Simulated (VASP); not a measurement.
# Cl (Fm-3m) in VASP: notebook

Cl is run at these levels: PBE; tasks: single point, relaxation of cell and atoms.

Program: VASP 6.6.1. These are calculated values, not measurements. Logs are shortened: lines on timing, memory, paths and dates and some standing lists are left out, and cuts for length are marked.

## Step 1: The cell of the first run

Symmetry: Fm-3m, No. 225, cubic system. The conventional cell has a = 4.439 Å, b = 4.439 Å, c = 4.439 Å, α = 90.00°, β = 90.00°, γ = 90.00°. Within 4.1 Å of Cl (site symmetry m-3m) lie 12 Cl at 3.14 Å.

## Step 2: Single point, PBE

Input file INCAR:

```
SYSTEM = Cl
ALGO = Normal ; EDIFF = 1E-6
ENCUT = 500 ; GGA = PE
GGA_COMPAT = .FALSE. ; ISIF = 2
ISMEAR = -1 ; LASPH = .TRUE.
LCHARG = .FALSE. ; LREAL = .FALSE.
LWAVE = .FALSE. ; NBANDS = 10
NELM = 120 ; PREC = Accurate
SIGMA = 0.05
```

Input file KPOINTS:

```
k-points
0
G
  15 15 15
  0 0 0
```

Input file POSCAR:

```
Cl
1.0
    0.0000000000      2.2193463455      2.2193463455
    2.2193463455      0.0000000000      2.2193463455
    2.2193463455      2.2193463455      0.0000000000
Cl
1
Direct
    0.0000000000      0.0000000000      0.0000000000
```

Potentials or basis: VASP PAW PBE potentials, release 64 (Cl).

Command:

```console
$ cat potpaw_PBE.64/Cl/POTCAR > POTCAR
$ mpirun -np 1 vasp_std > vasp.out
```

OUTCAR:

```text
SYSTEM = Cl
   EDIFF = 1E-6
   ENCUT = 500
   GGA = PE
   ISIF = 2
   ISMEAR = -1
   LASPH = .TRUE.
   LREAL = .FALSE.
   NELM = 120
   PREC = Accurate

 ion  position               nearest neighbor table
   1  0.000  0.000  0.000-

  LATTYP: Found a face centered cubic cell.
 ALAT       =     4.4386926910

  Lattice vectors:

 A1 = (   0.0000000000,   2.2193463455,   2.2193463455)
 A2 = (   2.2193463455,   0.0000000000,   2.2193463455)
 A3 = (   2.2193463455,   2.2193463455,   0.0000000000)

Analysis of symmetry for initial positions (statically):
=====================================================================
 Subroutine PRICEL returns:
 Original cell was already a primitive cell.

 Routine SETGRP: Setting up the symmetry group for a
 face centered cubic supercell.

 Subroutine GETGRP returns: Found 48 space group operations
 (whereof 48 operations were pure point group operations)
 out of a pool of 48 trial point group operations.

The static configuration has the point symmetry O_h .

Analysis of symmetry for dynamics (positions and initial velocities):
=====================================================================
 Subroutine PRICEL returns:
 Original cell was already a primitive cell.

 Routine SETGRP: Setting up the symmetry group for a
 face centered cubic supercell.

 Subroutine GETGRP returns: Found 48 space group operations
 (whereof 48 operations were pure point group operations)
 out of a pool of 48 trial point group operations.

The dynamic configuration has the point symmetry O_h .

 Subroutine INISYM returns: Found 48 space group operations
 (whereof 48 operations are pure point group operations),
 and found     1 'primitive' translations

----------------------------------------------------------------------------------------

                                     Primitive cell

  volume of cell :      21.8628

  direct lattice vectors                    reciprocal lattice vectors
     0.000000000  2.219346345  2.219346345    -0.225291560  0.225291560  0.225291560
     2.219346345  0.000000000  2.219346345     0.225291560 -0.225291560  0.225291560
     2.219346345  2.219346345  0.000000000     0.225291560  0.225291560 -0.225291560

  length of vectors
     3.138629701  3.138629701  3.138629701     0.390216428  0.390216428  0.390216428

  position of ions in fractional coordinates (direct lattice)
[... 79 lines left out ...]
   EDIFFG = 0.1E-04   stopping-criterion for IOM
   NSW    =      0    number of steps for IOM
   IBRION =     -1    ionic relax: 0-MD 1-quasi-New 2-CG
   NFREE  =      0    steps in history (QN), initial steepest desc. (CG)
   ISIF   =      2    stress and relaxation
   ISYM   =      2    0-nonsym 1-usesym 2-fastsym
   POTIM  = 0.5000    time-step for ionic-motion
   TEBEG  =    0.0;   TEEND  =   0.0 temperature during run
   PSTRESS=    0.0 pullay stress
   NELECT =       7.0000    total number of electrons
   NUPDOWN=      -1.0000    fix difference up-down
   EMIN   =  10.00;   EMAX   =-10.00  energy-range for DOS
   EFERMI =   0.00;   METHOD = LEGACY
   ISMEAR =    -1;   SIGMA  =   0.05  broadening in eV -4-tet -1-fermi 0-gaus
   EFERMI_NEDOS =   21; number of points for ismear=-14 and -15
   IALGO  =     38    algorithm
   IMIX   =      4    mixing-type and parameters
     AMIX     =   0.40;   BMIX     =  1.00
     AMIX_MAG =   1.60;   BMIX_MAG =  1.00
  volume/ion in A,a.u.               =      21.86       147.54
  Fermi-wavevector in a.u.,A,eV,Ry     =   1.119968  2.116433 17.066185  1.254329
  Thomas-Fermi vector in A             =   2.256611
   LORBIT       =      0    0 simple, 1 ext, 2 COOP (PROOUT), +10 PAW based schemes
   GGA     = PE    functional components
   LHFCALC =     F    Hartree Fock is set to
   AEXX    =    0.0000 exact exchange contribution
   IVDW    =     0    specifies the selected vdW correction
   LEPSILON=     F    determine dielectric tensor
   LRPA    =     F    only Hartree local field effects (RPA)
 non-spin polarized calculation
  energy-cutoff  :      500.00
  volume of cell :       21.86
 maximum number of plane-waves:       568
   NGX = 11   NGY = 11   NGZ = 11

 number of electron       7.0000001 magnetization

 Free energy of the ion-electron system (eV)
  ---------------------------------------------------
  ext. energy  EPLUGINS =         0.00000000
  ---------------------------------------------------
  free energy    TOTEN  =        -0.92456977 eV

  energy without entropy =       -0.90710875  energy(sigma->0) =       -0.91583926

 E-fermi :   1.3620     XC(G=0):  -9.4118

 val. band max:        1.3588964341   @ k =   0.3333   0.1333   0.0000
 cond. band min:       1.3662746835   @ k =   0.4000   0.2000   0.0667
 fundamental gap:      0.0073782494
 Fermi energy:         1.3619784651

 k-point     1 :       0.0000    0.0000    0.0000
  band No.  band energies     occupation
      1     -13.7366      2.00000
      2       2.1107      0.00000
      3       2.1107      0.00000
      4       2.1107      0.00000
      5      11.0746      0.00000
      6      15.4380      0.00000
      7      15.4380      0.00000
      8      15.4380      0.00000
      9      19.2530      0.00000
     10      19.2530      0.00000
[... 287 lines left out ...]
 k-point    24 :       0.2000    0.1333    0.0000
  band No.  band energies     occupation
      1     -13.2876      2.00000
      2       0.5651      2.00000
      3       1.6243      0.01049
      4       1.6698      0.00423
      5      12.6186      0.00000
      6      13.6813      0.00000
      7      16.1513      0.00000
      8      16.6059      0.00000
      9      17.2748      0.00000
     10      19.7683      0.00000

 [... further k-points ...]

------------------------ aborting loop because EDIFF is reached ----------------------------------------

  FORCE on cell =-STRESS in cart. coord.  units (eV):
  Direction    XX          YY          ZZ          XY          YZ          ZX
  --------------------------------------------------------------------------------------
  -------------------------------------------------------------------------------------
  Total       -0.1271355     -0.1271355     -0.1271355      0.0000000      0.0000000     -0.0000000
  in kB       -9.3169133     -9.3169133     -9.3169133      0.0000000      0.0000000     -0.0000000
  external PRESSURE =      -9.3169133 kB  Pullay stress =       0.0000000 kB

 VOLUME and BASIS-vectors are now :
 -----------------------------------------------------------------------------
  energy-cutoff  :      500.00
  volume of cell :       21.86
      direct lattice vectors                 reciprocal lattice vectors
     0.000000000  2.219346345  2.219346345    -0.225291560  0.225291560  0.225291560
     2.219346345  0.000000000  2.219346345     0.225291560 -0.225291560  0.225291560
     2.219346345  2.219346345  0.000000000     0.225291560  0.225291560 -0.225291560

 POSITION                                       TOTAL-FORCE (eV/Angst)
 -----------------------------------------------------------------------------------
      0.00000      0.00000      0.00000         0.000000      0.000000      0.000000
 -----------------------------------------------------------------------------------
    total drift:                                0.000000     -0.000000     -0.000000

  FREE ENERGIE OF THE ION-ELECTRON SYSTEM (eV)
  ---------------------------------------------------
  free  energy   TOTEN  =        -0.9245697702 eV

  energy  without entropy=       -0.9071087548  energy(sigma->0) =       -0.91583926
```

OSZICAR:

```text
N       E                     dE             d eps       ncg     rms          rms(c)
DAV:   1     0.182535997479E+02    0.18254E+02   -0.28659E+03  2440   0.514E+02
DAV:   2    -0.308572277406E+00   -0.18562E+02   -0.18110E+02  3188   0.985E+01
DAV:   3    -0.922388071094E+00   -0.61382E+00   -0.59658E+00  2964   0.158E+01
DAV:   4    -0.924789870085E+00   -0.24018E-02   -0.24010E-02  2822   0.123E+00
DAV:   5    -0.924801164308E+00   -0.11294E-04   -0.11294E-04  2872   0.828E-02    0.315E+00
DAV:   6    -0.924386253190E+00    0.41491E-03   -0.14790E-03  2776   0.210E-01    0.193E+00
DAV:   7    -0.924597656229E+00   -0.21140E-03   -0.17954E-03  2738   0.248E-01    0.854E-02
DAV:   8    -0.924568839976E+00    0.28816E-04   -0.16765E-04  2630   0.647E-02    0.816E-03
DAV:   9    -0.924569770210E+00   -0.93023E-06   -0.20175E-06  2780   0.108E-02
   1 F= -.92456977E+00 E0= -.91583926E+00  d E =-.174610E-01
```

stdout:

```text
POSCAR found type information on POSCAR Cl
 POSCAR found :  1 types and       1 ions
 scaLAPACK will be used
 LDA part: xc-table for (Slater+PW92), standard interpolation
 POSCAR, INCAR and KPOINTS ok, starting setup
 FFT: planning ... GRIDC
 FFT: planning ... GRID_SOFT
 FFT: planning ... GRID
 WAVECAR not read
 entering main loop
```

It took 7.3 s on 1 thread of Intel Xeon 8481C, shared host; peak memory 0.14 GiB.

What came out:

```
Free energy            : -0.9246 eV
Pressure               : -0.9 GPa
Band gap on the k mesh : zero (an odd number of electrons rules out a gap without spin polarisation)
```

Levels at points of the mesh, in eV from the Fermi level:
```tsv
k point	band 2	band 3	band 4	band 5	band 6	band 7
(0.00, 0.00, 0.00)	0.75	0.75	0.75	9.71	14.08	14.08
```

Caveat: an odd number of electrons without spin polarisation forces a metal; a magnetic or distorted state may lie lower.

## Step 3: Single point, PBE (21.86 Å³/atom)

Input file INCAR:

```
ALGO = Normal
EDIFF = 1E-6
ENCUT = 500
GGA = PE
GGA_COMPAT = False
ISIF = 2
ISMEAR = -1
LASPH = True
LCHARG = False
LREAL = False
LWAVE = False
NBANDS = 10
NELM = 120
PREC = Accurate
SIGMA = 0.05
```

Input file KPOINTS:

```
k-points
0
Gamma
  15 15 15
```

POSCAR is that of step 2.

Potentials or basis: VASP PAW PBE potentials, release 64 (Cl).

Command:

```console
$ cat potpaw_PBE.64/Cl/POTCAR > POTCAR
$ mpirun -np 1 vasp_std > vasp.out
```

It took 7.4 s on 1 thread of Intel Xeon 8481C, shared host; peak memory 0.14 GiB.

It converged, with:

| Item | Value |
| --- | --- |
| Free energy | -0.9246 eV |
| Pressure | -0.9 GPa |
| Band gap on the k mesh | zero (an odd number of electrons rules out a gap without spin polarisation) |

Levels at points of the mesh, in eV from the Fermi level:
```tsv
k point	band 1	band 2	band 3	band 4	band 5	band 6	band 7	band 8
(0.00, 0.00, 0.00)	-15.10	0.75	0.75	0.75	9.71	14.08	14.08	14.08
```

Caveat: an odd number of electrons without spin polarisation forces a metal; a magnetic or distorted state may lie lower.

## Step 4: Relaxation of cell and atoms, PBE, target pressure -0.8 GPa, at which the enthalpy is minimised

Input file INCAR:

```
SYSTEM = Cl
PREC = Accurate
ENCUT = 500
EDIFF = 1E-7
ISMEAR = -1
SIGMA = 0.05
LREAL = .False.
LASPH = .True.
NELM = 120
ALGO = Normal
ISIF = 3
LWAVE = .False.
LCHARG = .False.
GGA = PE
IBRION = 2
NSW = 60
EDIFFG = -0.005
PSTRESS = -8.0
GGA_COMPAT = .False.
NELMIN = 4
```

Input file KPOINTS:

```
regular mesh
0
Gamma
  15 15 15
  0 0 0
```

POSCAR is that of step 3.

Command:

```console
$ cat potpaw_PBE.64/Cl/POTCAR > POTCAR
$ mpirun -np 1 vasp_std > vasp.out
```

Wall time 23 s (1 thread of Intel Xeon 8481C, shared host); peak memory 0.14 GiB.

Results (log left out):

* Free energy: -0.9251 eV
* Relaxed volume: 21.77 Å³/atom
* Relaxed cell: a = 3.134 Å, b = 3.134 Å, c = 3.134 Å, α = 60.00°, β = 60.00°, γ = 60.00°
* Space group after relaxing (to 0.1 Å): Fm-3m (No. 225)
* Energy change on relaxing (the run minimises the enthalpy): -0.5 meV/atom
* Ionic steps: 3
* Pressure after relaxing: -0.8 GPa
* Band gap on the k mesh: zero (an odd number of electrons rules out a gap without spin polarisation)

Step by step:
```csv
step,energy change (eV),largest force (eV/Å),pressure (GPa),volume (Å³)
1,0.0000,0.0000,-0.92,21.86
2,-0.0003,0.0000,-0.86,21.81
3,-0.0005,0.0000,-0.80,21.77
```

Final structure:
```yaml
crystal:
  lattice:
    - [0.00000, 2.21612, 2.21612]
    - [2.21612, 0.00000, 2.21612]
    - [2.21612, 2.21612, 0.00000]
  atoms:
    - { symbol: Cl, position: [0.00000, 0.00000, 0.00000] }
```

Levels at points of the mesh, in eV from the Fermi level:
```csv
k point,band 1,band 2,band 3,band 4,band 5,band 6,band 7
"(0.00, 0.00, 0.00)",-15.13,0.75,0.75,0.75,9.74,14.08,14.08
```

Caveat: the cell is relaxed towards a set pressure, so the run minimises the enthalpy, not the energy; an odd number of electrons without spin polarisation forces a metal; a magnetic or distorted state may lie lower.

## Step 5: Single point, PBE

This run uses another cell than the first one, of 21.23 Å³/atom.

Input file INCAR:

```
SYSTEM = Cl
PREC = Accurate ; ENCUT = 500
EDIFF = 1E-6 ; ISMEAR = -1
SIGMA = 0.05 ; LREAL = .False.
LASPH = .True. ; NELM = 120
ALGO = Normal ; ISIF = 2
LWAVE = .False. ; LCHARG = .False.
GGA = PE ; NBANDS = 10
GGA_COMPAT = .False.
```

KPOINTS is that of step 4.

Input file POSCAR:

```
Cl
1.0
    0.0000000000      2.1975866467      2.1975866467
    2.1975866467      0.0000000000      2.1975866467
    2.1975866467      2.1975866467      0.0000000000
Cl
1
Direct
    0.0000000000      0.0000000000      0.0000000000
```

Command:

```console
$ cat potpaw_PBE.64/Cl/POTCAR > POTCAR
$ mpirun -np 1 vasp_std > vasp.out
```

Run time: 13 s. Hardware: 1 thread of Intel Xeon 8481C, shared host; peak memory 0.14 GiB.

Results (log left out):

```yaml
Free_energy: -0.9262 eV
Pressure: -0.1 GPa
Band_gap_on_the_k_mesh: zero (an odd number of electrons rules out a gap without spin polarisation)
```

Levels at points of the mesh, in eV from the Fermi level:
```csv
k point,band 2,band 3,band 4,band 5,band 6,band 7
"(0.00, 0.00, 0.00)",0.79,0.79,0.79,9.91,14.07,14.07
```

Caveat: an odd number of electrons without spin polarisation forces a metal; a magnetic or distorted state may lie lower.

## Step 6: The runs side by side

| task | cell | gap on the mesh (eV) | pressure (GPa) |
| --- | --- | --- | --- |
| single point | a = 3.139 Å, angles 60.0°, 1 atom | none | -0.9 |
| relaxation of cell and atoms | relaxed to -0.8 GPa from a = 3.139 Å, angles 60.0°, 1 atom | none | -0.8 |
| single point | a = 3.108 Å, angles 60.0°, 1 atom | none | -0.1 |

Alike in all rows: level PBE; potentials or basis VASP PAW PBE potentials, release 64 (Cl); no spin polarisation; k mesh 15 × 15 × 15; cutoff (eV) 500; smearing fermi-dirac 0.05 eV.

Caveats: an odd number of electrons without spin polarisation forces a metal; a magnetic or distorted state may lie lower; the cell is relaxed towards a set pressure, so the run minimises the enthalpy, not the energy (at least some runs).

Total energies depend on the potentials used, so only differences within one code and one set of settings carry meaning.
